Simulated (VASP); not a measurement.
Wanted: the native input for a VASP 6.6.1 run.

| Item | Value |
| --- | --- |
| Task | single point |
| Functional | LDA |
| Potentials or basis | VASP PAW LDA potentials, release 64 (C, H) |
| Cutoff | 520 eV |
| k mesh | 4 × 4 × 1 |
| Occupations | gaussian, width 0.05 eV |
| Spin | no spin polarisation |
| Dipole correction | yes |
| Further INCAR settings | LREAL = Auto; ALGO = Normal; EDIFF = 1e-07; NBANDS = 108 |

The structure of HC20 lies in POSCAR:

```
HC20
1.0
    7.2015518731      0.0000000000      0.0000000000
   -3.3194130427      7.7907812636      0.0000000000
    0.0000000000      0.0000000000     22.7916832250
C H
40 2
Direct
    0.2501129010      0.1667043003      0.1755026147
    0.2501129010      0.6667043003      0.1755026147
    0.7501129009      0.1667043003      0.1755026147
    0.7501129009      0.6667043003      0.1755026147
    0.2498870990      0.3332956997      0.1755026147
    0.2498870990      0.8332956997      0.1755026147
    0.7498870990      0.3332956997      0.1755026147
    0.7498870990      0.8332956997      0.1755026147
    0.2501129010      0.4167043003      0.2291325538
    0.2501129010      0.9167043003      0.2291325538
    0.7501129009      0.4167043003      0.2291325538
    0.7501129009      0.9167043003      0.2291325538
    0.2498870990      0.0832956997      0.2291325538
    0.2498870991      0.5832956997      0.2291325538
    0.7498870990      0.0832956997      0.2291325538
    0.7498870990      0.5832956997      0.2291325538
    0.2500458055      0.1676520614      0.2827258575
    0.2500458055      0.6676520614      0.2827258575
    0.7500458055      0.1676520614      0.2827258575
    0.7500458055      0.6676520614      0.2827258575
    0.2499541945      0.3323479386      0.2827258575
    0.2499541945      0.8323479386      0.2827258575
    0.7499541945      0.3323479386      0.2827258575
    0.7499541945      0.8323479386      0.2827258575
    0.2500622594      0.4183368654      0.3365410697
    0.2500622594      0.9183368654      0.3365410697
    0.7500622594      0.4183368654      0.3365410697
    0.7500622594      0.9183368654      0.3365410697
    0.2499377406      0.0816631346      0.3365410697
    0.2499377406      0.5816631346      0.3365410697
    0.7499377406      0.0816631346      0.3365410697
    0.7499377406      0.5816631346      0.3365410697
    0.2501903787      0.1771682769      0.3857408485
    0.2501903787      0.6771682769      0.3857408485
    0.7501903787      0.1771682769      0.3857408485
    0.7501903787      0.6771682769      0.3857408485
    0.2498096213      0.3228317231      0.3857408485
    0.2498096213      0.8228317231      0.3857408485
    0.7498096213      0.3228317231      0.3857408485
    0.7498096213      0.8228317231      0.3857408485
    0.9998096213      0.1663687580      0.4054848926
    0.9998096213      0.4792946882      0.4054848926
```

These files were run (other wordings do the same):

INCAR

```
SYSTEM = HC20
PREC = Accurate ; ENCUT = 520
EDIFF = 1E-7 ; ISMEAR = 0
SIGMA = 0.05 ; LREAL = Auto
LASPH = .True. ; NELM = 100
ALGO = Normal ; ISIF = 2
LWAVE = .False. ; LCHARG = .True.
LDIPOL = .True. ; IDIPOL = 3
DIPOL = 0.5 0.5 0.288 ; GGA = CA
LELF = .True. ; LVHAR = .True.
LVACPOTAV = .True. ; NBANDS = 108
LUSENCCL = .False.
```

KPOINTS

```
Automatic mesh
0
Gamma
  4 4 1
  0 0 0
```

Potentials or basis: VASP PAW LDA potentials, release 64 (C, H).

Command:

```console
$ cat potpaw_LDA.64/C/POTCAR potpaw_LDA.64/H/POTCAR > POTCAR
$ mpirun -np 1 vasp_std > vasp.out
```

Results of the run:

```
Largest force          : 7.257 eV/Å
Band gap on the k mesh : 0.05 eV (least direct gap 0.08 eV)
```

It took 5 min on 1 × NVIDIA H100 80GB with 1 thread of AMD EPYC 7R13 Processor (Zen 3) (shared host), peak memory 2.3 GiB.
